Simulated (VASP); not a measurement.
Write the native input for VASP 6.6.1 that does the following.

- Task: single point
- Functional: PBE
- Potentials or basis: VASP PAW PBE potentials, release 64 (Ta_sv_GW, C)
- Cutoff: 520 eV
- k mesh: 10 × 10 × 10
- Occupations: gaussian, width 0.05 eV
- Spin: no spin polarisation
- Dipole correction: no
- k mesh for the DOS: 15 × 15 × 15
- Occupations for the DOS: tetrahedron
- Further INCAR settings: ALGO = Normal; EDIFF = 1e-06

The system is TaC.

```
CELL_PARAMETERS angstrom
3.14380 0.00000 0.00000
1.57190 2.72261 0.00000
1.57190 0.90754 2.56690
ATOMIC_POSITIONS crystal
Ta 0.00000 0.00000 0.00000
C 0.50000 0.50000 0.50000
```

These files were run (other wordings do the same):

POSCAR

```
TaC
1.0
    3.1437967500      0.0000000000      0.0000000000
    1.5718983750      2.7226078498      0.0000000000
    1.5718983750      0.9075359499      2.5668992975
Ta C
1 1
Direct
    0.0000000000      0.0000000000      0.0000000000
    0.5000000000      0.5000000000      0.5000000000
```

INCAR.step1

```
  ALGO = Normal
  EDIFF = 1E-6
  ENCUT = 520
  GGA = PE
  GGA_COMPAT = False
  ISIF = 2
  ISMEAR = 0
  LASPH = True
  LCHARG = True
  LMAXMIX = 4
  LORBIT = 11
  LREAL = False
  LWAVE = False
  NBANDS = 16
  NEDOS = 2001
  NELM = 120
  PREC = Accurate
  SIGMA = 0.05
```

KPOINTS.step1

```
k-points
0
Gamma
  10 10 10
```

INCAR.step2

```
  ALGO = Normal
  EDIFF = 1E-6
  ENCUT = 520
  GGA = PE
  GGA_COMPAT = False
  ICHARG = 11
  ISIF = 2
  ISMEAR = -5
  LASPH = True
  LCHARG = False
  LMAXMIX = 4
  LORBIT = 11
  LREAL = False
  LWAVE = False
  NEDOS = 2001
  NELM = 120
  PREC = Accurate
  SIGMA = 0.05
```

KPOINTS.step2

```
k-points
0
Gamma
  15 15 15
```

Potentials or basis: VASP PAW PBE potentials, release 64 (Ta_sv_GW, C).

Run with:

```sh
$ cat potpaw_PBE.64/Ta_sv_GW/POTCAR potpaw_PBE.64/C/POTCAR > POTCAR
$ cp INCAR.step1 INCAR
$ cp KPOINTS.step1 KPOINTS
$ mpirun -np 1 vasp_std > vasp.out
$ cp INCAR.step2 INCAR
$ cp KPOINTS.step2 KPOINTS
$ mpirun -np 1 vasp_std > vasp.out
```

It gave:

* Valence electrons inside the program's atomic spheres: Ta 11.71; C 2.46

Caveat: an odd number of electrons without spin polarisation forces a metal; a magnetic or distorted state may lie lower.

Wall time 28 s on 1 thread of AMD EPYC 7R13 Processor (Zen 3), with other jobs on the host, peak memory 0.14 GiB.
